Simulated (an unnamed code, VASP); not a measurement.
# Mg in VASP and in the unnamed code

File INCAR:

```
PREC = Accurate
ENCUT = 600
EDIFF = 1E-7
ISMEAR = -1
SIGMA = 0.1
LREAL = F
LASPH = T
NELM = 100
ALGO = Normal
ISIF = 3
LWAVE = F
LCHARG = F
GGA = CA
IBRION = 2
NSW = 100
EDIFFG = -0.002
```

Contents of KPOINTS:

```
Automatic mesh
0
Gamma
  16 16 8
```

The input POSCAR:

```
Mg
1.0
    3.2093000000      0.0000000000      0.0000000000
   -1.6046500000      2.7793353284      0.0000000000
    0.0000000000      0.0000000000      5.2103000000
Mg
2
Direct
    0.3333333333      0.6666666667      0.2500000000
    0.6666666667      0.3333333333      0.7500000000
```

Input for the unnamed code:

```yaml
crystal:
  lattice:
    - [3.20930000001, 0.0, 0.0]
    - [-1.60465000001, 2.77933532838, 0.0]
    - [0.0, 0.0, 5.2103]
  atoms:
    - { symbol: Mg, position: [0.333333333333, 0.666666666667, 0.25] }
    - { symbol: Mg, position: [0.666666666667, 0.333333333333, 0.75] }
kpoints:
  mp_grid: { grid: [16, 16, 8] }
scf:
  occupations: { method: fermi_dirac, width: 0.1 }
hamiltonian:
  xc: lda
  pseudopotentials: { kind: paw }
relax:
  f_tol: 0.002
  max_steps: 80
  cell: {}
output:
  forces: true
  stress: true
```

Alike in both runs: task relaxation of cell and atoms; functional LDA; k mesh 16 × 16 × 8; occupations fermi-dirac, width 0.1 eV; no spin polarisation.

```csv
,VASP,unnamed code
version,VASP 6.6.1,unnamed code
potentials or method,"VASP PAW LDA potentials, release 64 (Mg)","PAW with the unnamed code's default frozen-core files, scalar-relativistic"
plane-wave cutoff (eV),600,420
valence electrons in the cell,4,20
```

|  | VASP | unnamed code | unnamed code less VASP |
| --- | --- | --- | --- |
| relaxed volume (Å³/atom) | 21.46 | 21.63 | +0.171 |
| relaxed length of the cell vector where the two differ most in proportion (Å) | 5.050 | 5.067 | +0.0175 |

LDA's correlation is that of Perdew and Zunger in VASP and of Perdew and Wang (1992) in the unnamed code. VASP's potentials hold 4 valence electrons a cell and the unnamed code's 20, so a difference there can come from the potentials and not from the codes.

Run times:

|  | VASP | unnamed code |
| --- | --- | --- |
| wall time | not given | 15 s |
| run on | 1 core | 1 thread |
| processor | virtual AMD Turin | Arm Neoverse V1 |
| launch command | `mpirun -np 1 vasp_std > vasp.out` | `dft run input.yaml --threads 1 --pin off --max-ram 2560MiB --backend cpu --events-out ev --progress --plain --runs-dir out` |

Each run was timed once on a shared host, so it is rough. The unnamed code's time covers its whole relaxation, of 5 steps. The unnamed code was a development build. These times show the scale of the cost.
